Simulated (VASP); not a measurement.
# Li3Ti (Pm-3m) in VASP: notebook, part 2 of 2

VASP 6.6.1.

## 4. Single point, PBE

This run uses another cell than the first one, of 12.43 Å³/atom.

INCAR

```
ALGO = Normal
EDIFF = 1E-6
ENCUT = 520
GGA = PE
ISIF = 2
ISMEAR = 0
LASPH = True
LCHARG = False
LREAL = False
LWAVE = False
NBANDS = 18
NELM = 100
PREC = Accurate
SIGMA = 0.1
```

KPOINTS

```
k-points
0
Gamma
  6 6 6
```

POSCAR

```
Li3Ti
1.0
    3.6774406341      0.0000000000      0.0000000000
    0.0000000000      3.6774406341      0.0000000000
    0.0000000000      0.0000000000      3.6774406341
Li Ti
3 1
Direct
    0.0000000000      0.5000000000      0.5000000000
    0.5000000000      0.0000000000      0.5000000000
    0.5000000000      0.5000000000      0.0000000000
    0.0000000000      0.0000000000      0.0000000000
```

Potentials or basis: VASP PAW PBE potentials, release 64 (Li_sv, Ti_sv).

Command:

```
> cat potpaw_PBE.64/Li_sv/POTCAR potpaw_PBE.64/Ti_sv/POTCAR > POTCAR
> mpirun -np 1 vasp_std > vasp.out
```

OUTCAR:

```text
EDIFF = 1E-6
   ENCUT = 520
   GGA = PE
   ISIF = 2
   ISMEAR = 0
   LASPH = True
   LREAL = False
   NELM = 100
   PREC = Accurate

 ion  position               nearest neighbor table
   1  0.000  0.500  0.500-   2 2.60   3 2.60   4 2.60   3 2.60   4 2.60   2 2.60   4 2.60   4 2.60
                             2 2.60   3 2.60   3 2.60   2 2.60
   2  0.500  0.000  0.500-   1 2.60   3 2.60   4 2.60   3 2.60   4 2.60   1 2.60   3 2.60   3 2.60
                             1 2.60   4 2.60   4 2.60   1 2.60
   3  0.500  0.500  0.000-   1 2.60   2 2.60   4 2.60   1 2.60   2 2.60   2 2.60   4 2.60   2 2.60
                             1 2.60   4 2.60   1 2.60   4 2.60
   4  0.000  0.000  0.000-   1 2.60   2 2.60   3 2.60   1 2.60   2 2.60   1 2.60   3 2.60   1 2.60
                             2 2.60   3 2.60   2 2.60   3 2.60

  LATTYP: Found a simple cubic cell.
 ALAT       =     3.6774406341

  Lattice vectors:

 A1 = (   3.6774406341,   0.0000000000,   0.0000000000)
 A2 = (   0.0000000000,   3.6774406341,   0.0000000000)
 A3 = (   0.0000000000,   0.0000000000,   3.6774406341)

Analysis of symmetry for initial positions (statically):
=====================================================================
 Subroutine PRICEL returns:
 Original cell was already a primitive cell.

 Routine SETGRP: Setting up the symmetry group for a
 simple cubic supercell.

 Subroutine GETGRP returns: Found 48 space group operations
 (whereof 48 operations were pure point group operations)
 out of a pool of 48 trial point group operations.

The static configuration has the point symmetry O_h .

Analysis of symmetry for dynamics (positions and initial velocities):
=====================================================================
 Subroutine PRICEL returns:
 Original cell was already a primitive cell.

 Routine SETGRP: Setting up the symmetry group for a
 simple cubic supercell.

 Subroutine GETGRP returns: Found 48 space group operations
 (whereof 48 operations were pure point group operations)
 out of a pool of 48 trial point group operations.

The dynamic configuration has the point symmetry O_h .

 Subroutine INISYM returns: Found 48 space group operations
 (whereof 48 operations are pure point group operations),
 and found     1 'primitive' translations

----------------------------------------------------------------------------------------

                                     Primitive cell

  volume of cell :      49.7321

  direct lattice vectors                    reciprocal lattice vectors
     3.677440634  0.000000000  0.000000000     0.271928251  0.000000000  0.000000000
     0.000000000  3.677440634  0.000000000     0.000000000  0.271928251  0.000000000
     0.000000000  0.000000000  3.677440634     0.000000000  0.000000000  0.271928251

  length of vectors
     3.677440634  3.677440634  3.677440634     0.271928251  0.271928251  0.271928251

  position of ions in fractional coordinates (direct lattice)
     0.000000000  0.500000000  0.500000000
     0.500000000  0.000000000  0.500000000
     0.500000000  0.500000000  0.000000000
     0.000000000  0.000000000  0.000000000

  ion indices of the primitive-cell ions
   primitive index   ion index
                 1           1
                 2           2
                 3           3
[... 29 lines left out ...]
            Coordinates               Weight
  0.000000  0.000000  0.000000      1.000000
  0.166667  0.000000  0.000000      6.000000
  0.333333  0.000000  0.000000      6.000000
  0.500000  0.000000  0.000000      3.000000
  0.166667  0.166667  0.000000     12.000000
  0.333333  0.166667  0.000000     24.000000
[... 12 lines left out ...]
  0.500000  0.500000  0.333333      6.000000
  0.500000  0.500000  0.500000      1.000000
   k-points           NKPTS =     20   k-points in BZ     NKDIM =     20   number of bands    NBANDS=     18
   number of dos      NEDOS =    301   number of ions     NIONS =      4
   total plane-waves  NPLWV =  21952
   dimension x,y,z NGX =    28 NGY =   28 NGZ =   28
   dimension x,y,z NGXF=    56 NGYF=   56 NGZF=   56
   ions per type =               3   1
   NGX,Y,Z   is equivalent  to a cutoff of  12.66, 12.66, 12.66 a.u.
   NGXF,Y,Z  is equivalent  to a cutoff of  25.32, 25.32, 25.32 a.u.
 SYSTEM =  unknown system
   PREC   = accura    normal or accurate (medium, high low for compatibility)
   ISTART =      0    job   : 0-new  1-cont  2-samecut
   ICHARG =      2    charge: 1-file 2-atom 10-const
   ISPIN  =      1    spin polarized calculation?
   LNONCOLLINEAR =      F non collinear calculations
   LSORBIT =      F    spin-orbit coupling
   LASPH  =      T    aspherical Exc in radial PAW
   ENCUT  =  520.0 eV  38.22 Ry    6.18 a.u.   6.84  6.84  6.84*2*pi/ulx,y,z
   NELM   =    100;   NELMIN=  2; NELMDL= -5     # of ELM steps
   EDIFF  = 0.1E-05   stopping-criterion for ELM
   LREAL  =      F    real-space projection
   EDIFFG = 0.1E-04   stopping-criterion for IOM
   NSW    =      0    number of steps for IOM
   IBRION =     -1    ionic relax: 0-MD 1-quasi-New 2-CG
   NFREE  =      0    steps in history (QN), initial steepest desc. (CG)
   ISIF   =      2    stress and relaxation
   ISYM   =      2    0-nonsym 1-usesym 2-fastsym
   POTIM  = 0.5000    time-step for ionic-motion
   TEBEG  =    0.0;   TEEND  =   0.0 temperature during run
   PSTRESS=    0.0 pullay stress
   NELECT =      21.0000    total number of electrons
   NUPDOWN=      -1.0000    fix difference up-down
   EMIN   =  10.00;   EMAX   =-10.00  energy-range for DOS
   EFERMI =   0.00;   METHOD = LEGACY
   ISMEAR =     0;   SIGMA  =   0.10  broadening in eV -4-tet -1-fermi 0-gaus
   EFERMI_NEDOS =   21; number of points for ismear=-14 and -15
   IALGO  =     38    algorithm
   IMIX   =      4    mixing-type and parameters
     AMIX     =   0.40;   BMIX     =  1.00
     AMIX_MAG =   1.60;   BMIX_MAG =  1.00
  volume/ion in A,a.u.               =      12.43        83.90
  Fermi-wavevector in a.u.,A,eV,Ry     =   1.228200  2.320961 20.524036  1.508474
  Thomas-Fermi vector in A             =   2.363134
   LORBIT       =      0    0 simple, 1 ext, 2 COOP (PROOUT), +10 PAW based schemes
   GGA     = PE    functional components
   LHFCALC =     F    Hartree Fock is set to
   AEXX    =    0.0000 exact exchange contribution
   IVDW    =     0    specifies the selected vdW correction
   LEPSILON=     F    determine dielectric tensor
   LRPA    =     F    only Hartree local field effects (RPA)
 non-spin polarized calculation
 Gauss-broadening in eV      SIGMA  =   0.10
  energy-cutoff  :      520.00
  volume of cell :       49.73
 maximum number of plane-waves:      1376
 NGX is ok and might be reduce to    28

 number of electron      20.9999967 magnetization

 Free energy of the ion-electron system (eV)
  ---------------------------------------------------
  ext. energy  EPLUGINS =         0.00000000
  ---------------------------------------------------
  free energy    TOTEN  =       -10.39142694 eV

  energy without entropy =      -10.35885730  energy(sigma->0) =      -10.37514212

 E-fermi :   4.6000     XC(G=0):  -9.7261

 val. band max:        4.5911049651   @ k =   0.5000   0.5000   0.0000
 cond. band min:       4.6054697364   @ k =   0.5000   0.3333   0.0000
 fundamental gap:      0.0143647713
 Fermi energy:         4.5999682137

 k-point     1 :       0.0000    0.0000    0.0000
  band No.  band energies     occupation
      1     -52.2391      2.00000
      2     -40.5317      2.00000
      3     -40.4194      2.00000
      4     -40.4194      2.00000
      5     -28.4923      2.00000
      6     -28.4923      2.00000
[... 397 lines left out ...]
      5     -28.5212      2.00000
      6     -28.5212      2.00000
[... 10 lines left out ...]
     17       9.4028      0.00000
     18      12.6886      0.00000

------------------------ aborting loop because EDIFF is reached ----------------------------------------

  FORCE on cell =-STRESS in cart. coord.  units (eV):
  Direction    XX          YY          ZZ          XY          YZ          ZX
  --------------------------------------------------------------------------------------
  -------------------------------------------------------------------------------------
  Total        6.2952148      6.2952148      6.2952148     -0.0000000     -0.0000000      0.0000000
  in kB      202.8075534    202.8075534    202.8075534     -0.0000000     -0.0000000      0.0000000
  external PRESSURE =     202.8075534 kB  Pullay stress =       0.0000000 kB

 VOLUME and BASIS-vectors are now :
 -----------------------------------------------------------------------------
  energy-cutoff  :      520.00
  volume of cell :       49.73
      direct lattice vectors                 reciprocal lattice vectors
     3.677440634  0.000000000  0.000000000     0.271928251  0.000000000  0.000000000
     0.000000000  3.677440634  0.000000000     0.000000000  0.271928251  0.000000000
     0.000000000  0.000000000  3.677440634     0.000000000  0.000000000  0.271928251

 POSITION                                       TOTAL-FORCE (eV/Angst)
 -----------------------------------------------------------------------------------
      0.00000      1.83872      1.83872         0.000000      0.000000      0.000000
      1.83872      0.00000      1.83872         0.000000      0.000000      0.000000
      1.83872      1.83872      0.00000         0.000000      0.000000      0.000000
      0.00000      0.00000      0.00000         0.000000      0.000000      0.000000
 -----------------------------------------------------------------------------------
    total drift:                                0.000000      0.000000      0.000000

  FREE ENERGIE OF THE ION-ELECTRON SYSTEM (eV)
  ---------------------------------------------------
  free  energy   TOTEN  =       -10.3914269371 eV

  energy  without entropy=      -10.3588573048  energy(sigma->0) =      -10.37514212
```

OSZICAR:

```text
N       E                     dE             d eps       ncg     rms          rms(c)
DAV:   1     0.176559509491E+03    0.17656E+03   -0.10023E+04   720   0.126E+03
DAV:   2     0.987138059040E+01   -0.16669E+03   -0.16326E+03   758   0.373E+02
DAV:   3    -0.121436334503E+02   -0.22015E+02   -0.21664E+02  1314   0.914E+01
DAV:   4    -0.133317907557E+02   -0.11882E+01   -0.11343E+01   886   0.244E+01
DAV:   5    -0.133816040602E+02   -0.49813E-01   -0.49802E-01  1136   0.415E+00    0.980E+00
DAV:   6    -0.111991592891E+02    0.21824E+01   -0.34672E+01   858   0.319E+01    0.827E+00
DAV:   7    -0.104426909505E+02    0.75647E+00   -0.11271E+01   832   0.171E+01    0.279E+00
DAV:   8    -0.106361881149E+02   -0.19350E+00   -0.40583E+00   828   0.898E+00    0.381E+00
DAV:   9    -0.103916938075E+02    0.24449E+00   -0.19990E+00   832   0.697E+00    0.412E-01
DAV:  10    -0.103916686146E+02    0.25193E-04   -0.46543E-02   876   0.119E+00    0.194E-01
DAV:  11    -0.103917295746E+02   -0.60960E-04   -0.10547E-03   932   0.204E-01    0.194E-01
DAV:  12    -0.103913999551E+02    0.32962E-03   -0.27126E-03   812   0.285E-01    0.659E-02
DAV:  13    -0.103914206355E+02   -0.20680E-04   -0.18289E-04   828   0.103E-01    0.202E-02
DAV:  14    -0.103914259443E+02   -0.53087E-05   -0.13549E-05   910   0.231E-02    0.740E-03
DAV:  15    -0.103914269371E+02   -0.99285E-06   -0.47939E-06   656   0.122E-02
   1 F= -.10391427E+02 E0= -.10375142E+02  d E =-.325696E-01
```

stdout:

```text
POSCAR found type information on POSCAR LiTi
 POSCAR found :  2 types and       4 ions
 scaLAPACK will be used
 LDA part: xc-table for (Slater+PW92), standard interpolation
 POSCAR, INCAR and KPOINTS ok, starting setup
 FFT: planning ... GRIDC
 FFT: planning ... GRID_SOFT
 FFT: planning ... GRID
 WAVECAR not read
 entering main loop
```

Wall time 8.3 s (1 thread of Intel Xeon 8481C, shared host); peak memory 0.16 GiB.

Results:

| Item | Value |
| --- | --- |
| Free energy | -10.3914 eV |
| Band gap on the k mesh | zero (an odd number of electrons rules out a gap without spin polarisation) |

Levels at points of the mesh, in eV from the Fermi level:
```tsv
k point	band 6	band 7	band 8	band 9	band 10	band 11	band 12	band 13	band 14	band 15
(0.00, 0.00, 0.00)	-33.09	-33.09	-4.61	-0.34	-0.34	1.38	1.38	1.38	2.46	2.46
(0.50, 0.00, 0.00)	-33.09	-33.09	-3.25	-1.93	-0.58	0.09	0.09	1.47	1.93	5.78
(0.50, 0.50, 0.00)	-33.12	-33.09	-2.16	-1.86	-0.01	-0.01	0.48	0.48	1.87	2.47
(0.50, 0.50, 0.50)	-33.12	-33.12	-0.15	-0.15	-0.15	-0.13	0.30	0.30	0.30	1.94
```

Caveat: the cutoff is under 1.25 times the usual one of these potentials, so pressure, stress and relaxed cells hold a basis-set (Pulay) error.

## 5. Single point, PBE

This run uses another cell than the first one, of 17.91 Å³/atom.

INCAR

```
SYSTEM = Li3Ti
ALGO = Normal
EDIFF = 1E-7
ENCUT = 520
GGA = PE
ISIF = 2
ISMEAR = 0
LASPH = .True.
LCHARG = .False.
LREAL = .False.
LWAVE = .False.
NBANDS = 18
NELM = 80
PREC = Accurate
SIGMA = 0.1
```

KPOINTS

```
k-points
0
Gamma
  6 6 6
  0 0 0
```

POSCAR

```
Li3Ti
1.0
    4.1529859847      0.0000000000      0.0000000000
    0.0000000000      4.1529859847      0.0000000000
    0.0000000000      0.0000000000      4.1529859847
Li Ti
3 1
Direct
    0.0000000000      0.5000000000      0.5000000000
    0.5000000000      0.0000000000      0.5000000000
    0.5000000000      0.5000000000      0.0000000000
    0.0000000000      0.0000000000      0.0000000000
```

Command:

```
> cat potpaw_PBE.64/Li_sv/POTCAR potpaw_PBE.64/Ti_sv/POTCAR > POTCAR
> mpirun -np 1 vasp_std > vasp.out
```

Run time: 19 s. Hardware: 1 thread of Intel Xeon Platinum 8259CL at 2.50GHz (Skylake/Cascade Lake), shared host; peak memory 0.18 GiB.

Results (log left out):

| Item | Value |
| --- | --- |
| Free energy | -11.4891 eV |
| Band gap on the k mesh | zero (an odd number of electrons rules out a gap without spin polarisation) |

Levels at points of the mesh, in eV from the Fermi level:
| k point | band 7 | band 8 | band 9 | band 10 | band 11 | band 12 | band 13 | band 14 |
| --- | --- | --- | --- | --- | --- | --- | --- | --- |
| (0.00, 0.00, 0.00) | -33.62 | -4.15 | -0.19 | -0.19 | 0.90 | 0.90 | 0.90 | 2.02 |
| (0.50, 0.00, 0.00) | -33.62 | -2.86 | -1.85 | -0.28 | 0.15 | 0.15 | 0.95 | 1.17 |
| (0.50, 0.50, 0.00) | -33.62 | -1.70 | -1.34 | -0.29 | -0.29 | 0.38 | 0.38 | 1.16 |
| (0.50, 0.50, 0.50) | -33.63 | -0.17 | -0.17 | -0.17 | 0.22 | 0.22 | 0.22 | 0.31 |

Caveat: the cutoff is under 1.25 times the usual one of these potentials, so pressure, stress and relaxed cells hold a basis-set (Pulay) error.

## 6. Summary

| task | cell | k mesh | cutoff (eV) | gap on the mesh (eV) |
| --- | --- | --- | --- | --- |
| single point | a = 4.167 Å, 4 atoms | 12 × 12 × 12 | 520 | none |
| relaxation of cell and atoms | relaxed from a = 3.677 Å, 4 atoms | 6 × 6 × 6 | 600 | none |
| single point | a = 3.677 Å, 4 atoms | 6 × 6 × 6 | 520 | none |
| single point | a = 4.153 Å, 4 atoms | 6 × 6 × 6 | 520 | none |

Alike in all rows: level PBE; potentials or basis VASP PAW PBE potentials, release 64 (Li_sv, Ti_sv); no spin polarisation; smearing gaussian 0.1 eV.

Caveats: the cutoff is under 1.25 times the usual one of these potentials, so pressure, stress and relaxed cells hold a basis-set (Pulay) error; the volume moved by over 15 % at a fixed basis, so the end points are rough (at least some runs).

Total energies depend on the potentials used, so only differences within one code and one set of settings carry meaning.

The gap in the log of VASP goes by the Fermi energy; the results here count the filled bands.